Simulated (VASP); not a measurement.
# ScSb2N3 in VASP: a series of runs, part 2 of 2

VASP 6.6.1.

**3. Single point, PBE**

This run uses another cell than the first one, of 16.55 Å³/atom.

File INCAR:

```
PREC = Accurate
ENCUT = 520
EDIFF = 1E-7
ISMEAR = 0
SIGMA = 0.1
LREAL = F
LASPH = T
NELM = 100
ALGO = Normal
ISIF = 2
LWAVE = F
LCHARG = F
GGA = PE
NBANDS = 27
```

File KPOINTS:

```
regular mesh
0
Gamma
  8 8 10
```

File POSCAR:

```
ScSb2N3
1.0
    4.7818453273      0.0000000000      0.0000000000
    0.0000000000      4.7818453273      0.0000000000
    0.0000000000      0.0000000000      4.3428915016
Sc Sb N
1 2 3
Direct
    0.0000000000      0.0000000000      0.0000000000
    0.5000000000      0.0000000000      0.5000000000
    0.0000000000      0.5000000000      0.5000000000
    0.5000000000      0.0000000000      0.0000000000
    0.0000000000      0.5000000000      0.0000000000
    0.0000000000      0.0000000000      0.5000000000
```

Potentials or basis: VASP PAW PBE potentials, release 64 (Sc_sv, Sb, N).

Started as:

```console
$ cat potpaw_PBE.64/Sc_sv/POTCAR potpaw_PBE.64/Sb/POTCAR potpaw_PBE.64/N/POTCAR > POTCAR
$ mpirun -np 1 vasp_std > vasp.out
```

OUTCAR:

```text
PREC = Accurate
   ENCUT = 520
   EDIFF = 1E-7
   ISMEAR = 0
   LREAL = F
   LASPH = T
   NELM = 100
   ISIF = 2
   GGA = PE

 ion  position               nearest neighbor table
   1  0.000  0.000  0.000-   6 2.17   6 2.17   4 2.39   5 2.39   5 2.39   4 2.39   3 3.23   3 3.23
                             3 3.23   2 3.23   3 3.23   2 3.23   2 3.23   2 3.23
   2  0.500  0.000  0.500-   4 2.17   4 2.17   6 2.39   6 2.39   1 3.23   1 3.23   1 3.23   1 3.23
                             3 3.38   3 3.38   3 3.38   3 3.38
   3  0.000  0.500  0.500-   5 2.17   5 2.17   6 2.39   6 2.39   1 3.23   1 3.23   1 3.23   1 3.23
                             2 3.38   2 3.38   2 3.38   2 3.38
   4  0.500  0.000  0.000-   2 2.17   2 2.17   1 2.39   1 2.39
   5  0.000  0.500  0.000-   3 2.17   3 2.17   1 2.39   1 2.39
   6  0.000  0.000  0.500-   1 2.17   1 2.17   3 2.39   2 2.39   3 2.39   2 2.39

  LATTYP: Found a simple tetragonal cell.
 ALAT       =     4.7818453273
 C/A-ratio  =     0.9082040937

  Lattice vectors:

 A1 = (   4.7818453273,   0.0000000000,   0.0000000000)
 A2 = (   0.0000000000,   4.7818453273,   0.0000000000)
 A3 = (   0.0000000000,   0.0000000000,   4.3428915016)

Analysis of symmetry for initial positions (statically):
=====================================================================
[... 190 lines left out ...]
      1     -43.1470      2.00000
      2     -21.8495      2.00000
      3     -21.7656      2.00000
      4     -21.7656      2.00000
      5      -9.7971      2.00000
      6      -7.7174      2.00000
[... 709 lines left out ...]
     26      11.3447      0.00000
     27      12.1014      0.00000

 [... further k-points ...]

------------------------ aborting loop because EDIFF is reached ----------------------------------------

  FORCE on cell =-STRESS in cart. coord.  units (eV):
  Direction    XX          YY          ZZ          XY          YZ          ZX
  --------------------------------------------------------------------------------------
  -------------------------------------------------------------------------------------
  Total       -0.1032109     -0.1032109      0.2565047      0.0000000     -0.0000000     -0.0000000
  in kB       -1.6651991     -1.6651991      4.1384323      0.0000000     -0.0000000     -0.0000000
  external PRESSURE =       0.2693447 kB  Pullay stress =       0.0000000 kB

 VOLUME and BASIS-vectors are now :
 -----------------------------------------------------------------------------
  energy-cutoff  :      520.00
  volume of cell :       99.30
      direct lattice vectors                 reciprocal lattice vectors
     4.781845327  0.000000000  0.000000000     0.209124288  0.000000000  0.000000000
     0.000000000  4.781845327  0.000000000     0.000000000  0.209124288  0.000000000
     0.000000000  0.000000000  4.342891502     0.000000000  0.000000000  0.230261336

 POSITION                                       TOTAL-FORCE (eV/Angst)
 -----------------------------------------------------------------------------------
      0.00000      0.00000      0.00000         0.000000      0.000000      0.000000
      2.39092      0.00000      2.17145         0.000000      0.000000      0.000000
      0.00000      2.39092      2.17145         0.000000      0.000000      0.000000
      2.39092      0.00000      0.00000         0.000000      0.000000      0.000000
      0.00000      2.39092      0.00000         0.000000      0.000000      0.000000
      0.00000      0.00000      2.17145         0.000000      0.000000      0.000000
 -----------------------------------------------------------------------------------
    total drift:                                0.000000      0.000000     -0.000000

  FREE ENERGIE OF THE ION-ELECTRON SYSTEM (eV)
  ---------------------------------------------------
  free  energy   TOTEN  =       -38.4497781692 eV

  energy  without entropy=      -38.4397752206  energy(sigma->0) =      -38.44477669
```

stdout:

```text
POSCAR found type information on POSCAR ScSbN
 POSCAR found :  3 types and       6 ions
 scaLAPACK will be used
 LDA part: xc-table for (Slater+PW92), standard interpolation
 POSCAR, INCAR and KPOINTS ok, starting setup
 FFT: planning ... GRIDC
 FFT: planning ... GRID_SOFT
 FFT: planning ... GRID
 WAVECAR not read
 entering main loop
```

Wall time 93 s (1 thread of Intel Xeon 6975P-C (Granite Rapids), shared host); peak memory 0.36 GiB.

Results:

* Free energy: -38.4498 eV
* Pressure: 0.0 GPa
* Band gap on the k mesh: zero (bands 18 and 19 overlap by 1.47 eV)

Stress tensor (GPa, compression positive):
```
-0.17  0.00  0.00
 0.00 -0.17  0.00
 0.00  0.00  0.41
```

Caveat: spin-orbit coupling is left out, which moves the levels of the heavy elements.

**4. Relaxation of cell and atoms, PBE**

File INCAR:

```
SYSTEM = ScSb2N3
PREC     = Accurate       ! precision mode
ENCUT    = 600            ! plane-wave cutoff, eV
EDIFF    = 1E-6           ! SCF threshold, eV
ISMEAR   = 0              ! smearing method
SIGMA    = 0.1            ! smearing width, eV
LREAL    = .False.        ! projectors in reciprocal space
LASPH    = .True.         ! aspherical terms in the spheres
NELM     = 60             ! most SCF steps
ALGO     = Normal         ! electronic algorithm
ISIF     = 3              ! what is computed and relaxed
LWAVE    = .False.        ! write WAVECAR
LCHARG   = .False.        ! write CHGCAR
GGA      = PE             ! functional
IBRION   = 2              ! ionic algorithm
NSW      = 100            ! ionic steps
EDIFFG   = -0.01          ! ionic threshold
```

File KPOINTS:

```
Automatic mesh
0
Gamma
  8 8 10
  0 0 0
```

POSCAR: that of step 3 with these lines changed.

```diff
@@ -2,5 +2,5 @@
 1.0
-    4.7818453273      0.0000000000      0.0000000000
-    0.0000000000      4.7818453273      0.0000000000
-    0.0000000000      0.0000000000      4.3428915016
+    4.7746494693      0.0000000000      0.0000000000
+    0.0000000000      4.7746494693      0.0000000000
+    0.0000000000      0.0000000000      4.3465901329
 Sc Sb N
```

Started as:

```console
$ cat potpaw_PBE.64/Sc_sv/POTCAR potpaw_PBE.64/Sb/POTCAR potpaw_PBE.64/N/POTCAR > POTCAR
$ mpirun -np 1 vasp_std > vasp.out
```

Wall time 2.9 min (1 thread of Intel Xeon 6975P-C (Granite Rapids), shared host); peak memory 0.42 GiB.

It converged, with:

| Quantity | Value |
| --- | --- |
| Free energy | -38.4548 eV |
| Relaxed volume | 16.52 Å³/atom |
| Relaxed cell | a = 4.775 Å, b = 4.775 Å, c = 4.348 Å, α = 90.00°, β = 90.00°, γ = 90.00° |
| Space group after relaxing (to 0.1 Å) | P4/mmm (No. 123) |
| Energy gained by relaxing | 0.0 meV/atom |
| Ionic steps | 3 |
| Pressure after relaxing | 0.0 GPa |
| Band gap on the k mesh | zero (bands 18 and 19 overlap by 1.47 eV) |

Final structure:
```xyz
6
Lattice="4.7748 0.0000 0.0000 0.0000 4.7748 0.0000 0.0000 0.0000 4.3477" Properties=species:S:1:pos:R:3 pbc="T T T"
Sc    0.0000    0.0000    0.0000
Sb    2.3874    0.0000    2.1739
Sb    0.0000    2.3874    2.1739
N     2.3874    0.0000    0.0000
N     0.0000    2.3874    0.0000
N     0.0000    0.0000    2.1739
```

Levels at points of the mesh, in eV from the Fermi level:
```
           k point  band 14  band 15  band 16  band 17  band 18  band 19  band 20  band 21  band 22
(0.00, 0.00, 0.00)    -2.00    -2.00    -1.68    -1.21    -1.21     1.57     1.57     2.00     2.26
(0.50, 0.00, 0.00)    -2.96    -2.54    -1.94    -1.29    -0.39     1.55     1.62     1.80     2.60
(0.50, 0.50, 0.00)    -3.04    -2.33    -0.72    -0.30    -0.18    -0.18     2.21     2.64     2.64
(0.00, 0.00, 0.50)    -2.32    -0.69    -0.69     0.33     0.53     0.53     1.74     2.26     2.97
(0.50, 0.00, 0.50)    -1.90    -1.63    -1.52    -0.75    -0.74     0.76     1.98     2.04     3.28
(0.50, 0.50, 0.50)    -2.62    -2.06    -2.06    -0.17     0.52     1.55     1.55     2.86     3.51
```

Caveat: spin-orbit coupling is left out, which moves the levels of the heavy elements.

**5. The runs side by side**

```tsv
task	cell	k mesh	cutoff (eV)	gap on the mesh (eV)	pressure (GPa)
single point	a = 4.775, b = 4.775, c = 4.347 Å, 6 atoms	4 × 4 × 4	520	none	0.0
single point	a = 4.782, b = 4.782, c = 4.343 Å, 6 atoms	8 × 8 × 10	520	none	0.0
relaxation of cell and atoms	relaxed from a = 4.775, b = 4.775, c = 4.347 Å, 6 atoms	8 × 8 × 10	600	none	0.0
```

Alike in all rows: level PBE; potentials or basis VASP PAW PBE potentials, release 64 (Sc_sv, Sb, N); no spin polarisation; smearing gaussian 0.1 eV.

Caveats: some runs use coarse meshes; spin-orbit coupling is left out, which moves the levels of the heavy elements.

Total energies depend on the potentials used, so only differences within one code and one set of settings carry meaning.
